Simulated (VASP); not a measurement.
A run of VASP 6.6.1 is set up as follows.

The input INCAR:

```
PREC     = Accurate       # precision mode
ENCUT    = 520            # plane-wave cutoff, eV
EDIFF    = 1E-6           # SCF threshold, eV
ISMEAR   = -1             # smearing method
SIGMA    = 0.05           # smearing width, eV
LREAL    = False          # projectors in reciprocal space
LASPH    = True           # aspherical terms in the spheres
NELM     = 150            # most SCF steps
ALGO     = Normal         # electronic algorithm
ISIF     = 2              # what is computed and relaxed
LWAVE    = False          # write WAVECAR
LCHARG   = False          # write CHGCAR
ISPIN    = 2              # spin polarisation
MAGMOM   = 7              # initial moments
LORBIT   = 11             # projections on sites
LMAXMIX  = 6              # l up to which the mixer works
GGA      = PS             # functional
NBANDS   = 19             # bands
```

Contents of KPOINTS:

```
regular mesh
0
Gamma
  9 9 9
```

The input POSCAR:

```
Gd
1.0
   -2.0384109869      2.0384109869      2.0384109869
    2.0384109869     -2.0384109869      2.0384109869
    2.0384109869      2.0384109869     -2.0384109869
Gd
1
Direct
    0.0000000000      0.0000000000      0.0000000000
```

Potentials or basis: VASP PAW PBE potentials, release 64 (Gd).

Launch:

```bash
$ cat potpaw_PBE.64/Gd/POTCAR > POTCAR
$ mpirun -np 1 vasp_std > vasp.out
```

**Question.** Predict the net moment.

**Answer.** 7.61 μB per cell.

**Question.** What does it give for the pressure?

**Answer.** -2.3 GPa.

**Question.** Estimate the site moments.

**Answer.** Gd +7.00 μB.

Caveat: the PAW data sets were made with another functional, which shifts forces and pressure a little. The state reached can hang on the start; a lower one may exist.

The PBEsol single point behind this needed 1.7 min (wall time) on one MPI rank of Intel Xeon Platinum 8488C (Sapphire Rapids). The host was shared with other jobs, which can slow a run.
